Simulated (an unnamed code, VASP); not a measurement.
# Ir: VASP beside the unnamed code

```
Ir
1.0
     2.70524    0.00000    0.00000
    -1.35262    2.34281    0.00000
     0.00000    0.00000    4.38624
Ir
2
Cartesian
  1.3526 0.7809 3.2897
  0.0000 1.5619 1.0966
```

Alike in both runs: task single point; functional LDA; k mesh 21 × 21 × 12; occupations gaussian, width 0.15 eV; no spin polarisation.

```csv
,VASP,unnamed code
version,VASP 6.6.1,unnamed code
potentials or method,"VASP PAW LDA potentials, release 64 (Ir_sv_GW), cutoff 500 eV","scalar-relativistic, plane waves, PAW"
valence electrons in the cell,34,34
```

VASP gave:

```
gap on the k mesh at the Fermi level (eV)                     : none
pressure (GPa)                                                : -1.7
traceless stress, the component that is largest in VASP (GPa) : 0.27
```

Q: Which values does the unnamed code return?

A: gap on the k mesh at the Fermi level (eV): none; pressure (GPa): 0.1; traceless stress, the component that is largest in VASP (GPa): 0.30.

LDA's correlation is that of Perdew and Zunger in VASP and of Perdew and Wang (1992) in the unnamed code. A gap of «none» marks a metal or a gap that the smearing closes.

Spin-orbit coupling is off throughout.

Run times:

|  | VASP | unnamed code |
| --- | --- | --- |
| wall time | not given | 7.7 s |
| run on | 1 core | 2 threads |
| processor | Intel Xeon Platinum 8259CL (Skylake/Cascade Lake) | Arm Neoverse N1 |
| launch command | `mpirun -np 1 vasp_std > vasp.out` | `dft run input.yaml --threads 2 --pin off --max-ram 4096MiB --backend cpu --events-out ev --progress --plain --runs-dir out` |

Each time is that of a single run on a host shared with other jobs, which can slow it. A time includes anything else that the run computed. The unnamed code was a development build. These times show the scale of the cost.
